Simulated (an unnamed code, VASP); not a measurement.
**One calculation of SnSe2, two programs**

```
Sn Se
1.0
     3.87175    0.00000    0.00000
    -1.93587    3.35303    0.00000
     0.00000    0.00000    6.98802
Sn Se
1 2
Cartesian
  0.0000 0.0000 0.0000
  0.0000 2.1641 1.5435
  1.9359 1.0464 5.3429
```

Change from the starting cell: all Se atoms moved +0.087 Å, as atom 2 towards its neighbour atom 1 (Sn) at 2.746 Å.

Alike in both runs: task single point; functional PBE; k mesh 12 × 12 × 4; occupations gaussian, width 0.05 eV; no spin polarisation.

|  | VASP | unnamed code |
| --- | --- | --- |
| version | VASP 6.6.1 | unnamed code |
| potentials or method | VASP PAW PBE potentials, release 64 (Sn_d, Se) | scalar-relativistic, plane waves, PAW |
| plane-wave cutoff (eV) | 520 | 420 |
| valence electrons in the cell | 26 | 46 |

|  | VASP | unnamed code | unnamed code less VASP |
| --- | --- | --- | --- |
| gap on the k mesh at the Fermi level (eV) | 0.62 | 0.62 | +0.003 |
| least direct gap on the mesh (eV) | 1.02 | 1.03 | +0.006 |
| pressure (GPa) | 0.2 | 0.2 | -0.05 |
| traceless stress, the component that is largest in VASP (GPa) | 0.27 | 0.27 | 0.000 |
| rms of the force components (eV/Å) | 0.339 | 0.337 | -0.0026 |

Atom by atom the forces differ by 0.006 eV/Å (rms over components). The functional is the same, so the differences come from potentials, cutoffs and numerics. VASP's potentials hold 26 valence electrons a cell and the unnamed code's 46, so a difference there can come from the potentials and not from the codes.

Time and hardware:

|  | VASP | unnamed code |
| --- | --- | --- |
| wall time | not given | 28 s |
| run on | 1 core | 1 thread |
| processor | Intel Xeon 6975P-C (Granite Rapids) | Arm Neoverse V2 |
| launch command | `mpirun -np 1 vasp_std > vasp.out` | `dft run input.yaml --threads 1 --pin off --max-ram 2560MiB --backend cpu --events-out ev --progress --plain --runs-dir out` |

Each run was timed once on a shared host, so it is rough. A time includes anything else that the run computed. The unnamed code was a development build.
